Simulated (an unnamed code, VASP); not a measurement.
## One calculation of HfSiO4, two programs

```
CELL_PARAMETERS angstrom
-3.28625 3.28625 2.98160
3.28625 -3.28625 2.98160
3.28625 3.28625 -2.98160
ATOMIC_POSITIONS crystal
Hf 0.00000 0.00000 0.00000
Hf 0.75000 0.25000 0.50000
Si 0.50000 0.50000 0.00000
Si 0.25000 0.75000 0.50000
O 0.68020 0.49570 0.81550
O 0.24570 0.93020 0.31550
O 0.68020 0.86470 0.18450
O 0.61470 0.93020 0.68450
O 0.06980 0.38530 0.31550
O 0.50430 0.31980 0.18450
O 0.06980 0.75430 0.68450
O 0.13530 0.31980 0.81550
```

Alike in both runs: task relaxation of cell and atoms; functional PBE; k mesh 6 × 6 × 6; occupations fermi-dirac, width 0.05 eV; no spin polarisation.

```csv
,VASP,unnamed code
version,VASP 6.6.1,unnamed code
potentials or method,"VASP PAW PBE potentials, release 64 (Hf_pv, Si, O)",unnamed-code PAW
plane-wave cutoff (eV),600,420
valence electrons in the cell,76,108
```

|  | VASP | unnamed code | unnamed code less VASP |
| --- | --- | --- | --- |
| gap on the k mesh at the Fermi level, each at its own relaxed structure (eV) | 5.34 | 5.33 | -0.018 |
| relaxed volume (Å³/atom) | 10.96 | 11.07 | +0.110 |
| relaxed length of the cell vector where the two differ most in proportion (Å) | 5.560 | 5.579 | +0.0192 |

VASP's potentials hold 76 valence electrons a cell and the unnamed code's 108, so a difference there can come from the potentials and not from the codes.

Neither program's run includes spin-orbit coupling. Noted on the unnamed code's run: the plane-wave basis is chosen anew once the cell has moved, so the energies of steps on either side of that aren't comparable.

Run times:

|  | VASP | unnamed code |
| --- | --- | --- |
| wall time | not given | 43 s |
| run on | 1 core | 4 threads |
| processor | Intel Xeon 8259CL | Arm Neoverse V1 |
| launch command | `mpirun -np 1 vasp_std > vasp.out` | `dft run input.yaml --threads 4 --pin off --max-ram 11264MiB --backend cpu --events-out ev --progress --plain --runs-dir out` |

Each time is that of a single run on a shared host, so it is rough. The unnamed code's time covers its whole relaxation, of 9 steps. The unnamed code was a development build. These times show the scale of the cost.
